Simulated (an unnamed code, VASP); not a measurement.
One calculation of V2Co, two programs

```
V Co
1.0
     0.00000    3.30628    3.30628
     3.30628    0.00000    3.30628
     3.30628    3.30628    0.00000
V Co
4 2
Cartesian
  4.1329 4.1329 4.1329
  4.1329 2.4797 2.4797
  2.4797 2.4797 4.1329
  2.4797 4.1329 2.4797
  0.0000 0.0000 0.0000
  1.6531 1.6531 1.6531
```

Alike in both runs: task relaxation of cell and atoms; functional PBE; k mesh 4 × 4 × 4; occupations gaussian, width 0.1 eV; no spin polarisation.

|  | VASP | unnamed code |
| --- | --- | --- |
| version | VASP 6.6.1 | unnamed code |
| potentials or method | VASP PAW PBE potentials, release 64 (V_sv, Co) | scalar-relativistic, plane waves, PAW |
| plane-wave cutoff (eV) | 600 | 420 |
| valence electrons in the cell | 70 | 86 |

VASP gave:

- gap on the k mesh at the Fermi level, each at its own relaxed structure (eV): none
- relaxed volume (Å³/atom): 12.68
- relaxed length of the cell vector where the two differ most in proportion (Å): 4.756

Problem. Estimate the unnamed code's values.

Solution. gap on the k mesh at the Fermi level, each at its own relaxed structure (eV): none; relaxed volume (Å³/atom): 12.62; relaxed length of the cell vector where the two differ most in proportion (Å): 4.749.

A gap of «none» marks a metal or a gap that the smearing closes. VASP's potentials hold 70 valence electrons a cell and the unnamed code's 86, so a difference there can come from the potentials and not from the codes.

The k mesh is coarse, so the values compare programs but aren't converged.

Time and hardware:

- unnamed code: 11 s of wall time on 1 thread of an Arm Neoverse V1, started by `dft run input.yaml --threads 1 --pin off --max-ram 2560MiB --backend cpu --events-out ev --progress --plain --runs-dir out`.

Each time is that of a single run on a shared host, so it is rough. The unnamed code's time covers its whole relaxation, of 4 steps. The unnamed code was a development build. These times show the scale of the cost.
